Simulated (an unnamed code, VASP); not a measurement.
# CuO: VASP beside the unnamed code

The input INCAR:

```
SYSTEM = CuO
PREC = Accurate
ENCUT = 820
EDIFF = 1E-6
ISMEAR = -1
SIGMA = 0.05
LREAL = .False.
LASPH = .True.
NELM = 200
ALGO = Normal
ISIF = 2
LWAVE = .False.
LCHARG = .False.
LMAXMIX = 4
LDAU = .True.
LDAUTYPE = 2
LDAUL = 2 -1
LDAUU = 3 0
LDAUJ = 0 0
LDAUPRINT = 1
GGA = PE
NBANDS = 33
GGA_COMPAT = .False.
```

Contents of KPOINTS:

```
Automatic mesh
0
Gamma
  8 8 6
  0 0 0
```

The input POSCAR:

```
CuO
1.0
    3.1754955000      0.0000000000      0.0000000000
    0.0000000000      3.1754955000      0.0000000000
    0.0000000000      0.0000000000      4.6495318700
Cu O
2 2
Direct
    0.0000000000      0.0000000000      0.0000000000
    0.5000000000      0.5000000000      0.0000000000
    0.5000000000      0.0000000000      0.2670000000
    0.0000000000      0.5000000000      0.7330000000
```

The input input.yaml:

```yaml
crystal:
  lattice:
    - [3.1754955, 0.0, 0.0]
    - [0.0, 3.1754955, 0.0]
    - [0.0, 0.0, 4.64953187]
  atoms:
    - { symbol: Cu, position: [0.0, 0.0, 0.0] }
    - { symbol: Cu, position: [0.5, 0.5, 0.0] }
    - { symbol: O, position: [0.5, 0.0, 0.267] }
    - { symbol: O, position: [0.0, 0.5, 0.733] }
hamiltonian:
  xc: pbe
  pseudopotentials: { kind: paw }
  hubbard: { sites: [{ species: Cu, l: d, u_eff: 3.0 }] }
kpoints:
  mp_grid: { grid: [8, 8, 6] }
  band_path:
    path:
      - [[0.0, 0.0, 0.0], [0.0, 0.5, 0.0], [0.5, 0.5, 0.0], [0.0, 0.0, 0.0], [0.0, 0.0, 0.5], [0.0, 0.5, 0.5], [0.5, 0.5, 0.5], [0.0, 0.0, 0.5]]
      - [[0.0, 0.5, 0.0], [0.0, 0.5, 0.5]]
      - [[0.5, 0.5, 0.0], [0.5, 0.5, 0.5]]
    npoints: 14
scf:
  occupations: { method: fermi_dirac, width: 0.05 }
  n_extra_bands: 10
output:
  forces: true
  stress: true
  eigenvalues: true
  fatbands: false
```

Alike in both runs: functional PBE; k mesh 8 × 8 × 6; occupations fermi-dirac, width 0.05 eV; no spin polarisation; Hubbard terms Cu d U = 3.0 eV.

|  | VASP | unnamed code |
| --- | --- | --- |
| version | VASP 6.6.1 | unnamed code |
| potentials or method | VASP PAW PBE potentials, release 64 (Cu_sv_GW, O) | unnamed-code PAW |
| plane-wave cutoff (eV) | 820 | 420 |
| valence electrons in the cell | 50 | 50 |
| task | single point | band structure |

|  | VASP | unnamed code | unnamed code less VASP |
| --- | --- | --- | --- |
| gap on the k mesh at the Fermi level (eV) | none | none | - |
| pressure (GPa) | 14.8 | 17.8 | +3.01 |
| traceless stress, the component that is largest in VASP (GPa) | -24.41 | -23.62 | +0.788 |
| rms of the force components (eV/Å) | 0.383 | 0.238 | -0.1447 |

The programs project onto different local orbitals, so the same U acts differently, and such runs can settle in different states. Atom by atom the forces differ by 0.145 eV/Å (rms over components). A gap of «none» marks a metal or a gap that the smearing closes.

Time and hardware:

- unnamed code: 7 s of wall time on 2 threads of an AMD EPYC 7B13 (Zen 3), started by `dft run input.yaml --threads 2 --pin off --max-ram 5632MiB --backend cpu --events-out ev --progress --plain --runs-dir out`.

Each run was timed once on a host shared with other jobs, which can slow it. A time includes anything else that the run computed. The unnamed code was a development build. These times show the scale of the cost.
